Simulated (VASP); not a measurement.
Set up this calculation in VASP 6.6.1, as the native input.

| Item | Value |
| --- | --- |
| Task | single point |
| Functional | PBE |
| Potentials or basis | VASP PAW PBE potentials, release 64 (Cd, Hg, Te) |
| Cutoff | 500 eV |
| k mesh | 12 × 12 × 4 |
| Occupations | fermi-dirac, width 0.15 eV |
| Spin | no spin polarisation |
| Dipole correction | no |
| Further INCAR settings | ALGO = Normal; EDIFF = 1e-06; NBANDS = 36 |

The structure of Cd2HgTe3 lies in POSCAR:

```
Cd2HgTe3
1.0
    4.6905746021      0.0000000000      0.0000000000
   -2.3452873010      4.0621567638      0.0000000000
    0.0000000000      0.0000000000     11.4735159757
Cd Hg Te
2 1 3
Direct
    0.0000000000      0.0000000000      0.0005440980
    0.6666666667      0.3333333333      0.3333694205
    0.3333333333      0.6666666667      0.6667297729
    0.0000000000      0.0000000000      0.7506537272
    0.3333333333      0.6666666667      0.4156462205
    0.6666666667      0.3333333333      0.0830577609
```

One way to write it, as run:

INCAR

```
SYSTEM = Cd2HgTe3
ALGO = Normal ; EDIFF = 1E-6
ENCUT = 500 ; GGA = PE
GGA_COMPAT = .False. ; ISIF = 2
ISMEAR = -1 ; LASPH = .True.
LCHARG = .True. ; LELF = .True.
LREAL = .False. ; LVHAR = .True.
LWAVE = .False. ; NBANDS = 36
NELM = 120 ; PREC = Accurate
SIGMA = 0.15
```

KPOINTS

```
k-points
0
Gamma
  12 12 4
  0 0 0
```

Potentials or basis: VASP PAW PBE potentials, release 64 (Cd, Hg, Te).

Run with:

```console
$ cat potpaw_PBE.64/Cd/POTCAR potpaw_PBE.64/Hg/POTCAR potpaw_PBE.64/Te/POTCAR > POTCAR
$ mpirun -np 1 vasp_std > vasp.out
```

It gave:

| Item | Value |
| --- | --- |
| Pressure | 0.1 GPa |
| Largest force | 0.003 eV/Å |
| Band gap on the k mesh | zero (filled and empty bands touch) |

Caveat: semilocal functionals underestimate gaps, and a narrow one can read as zero; spin-orbit coupling is left out, which moves the levels of the heavy elements.

Run time: 13 min on 1 thread of Oxide Virtual Turin-like Processor, with other jobs on the host, peak memory 0.62 GiB.
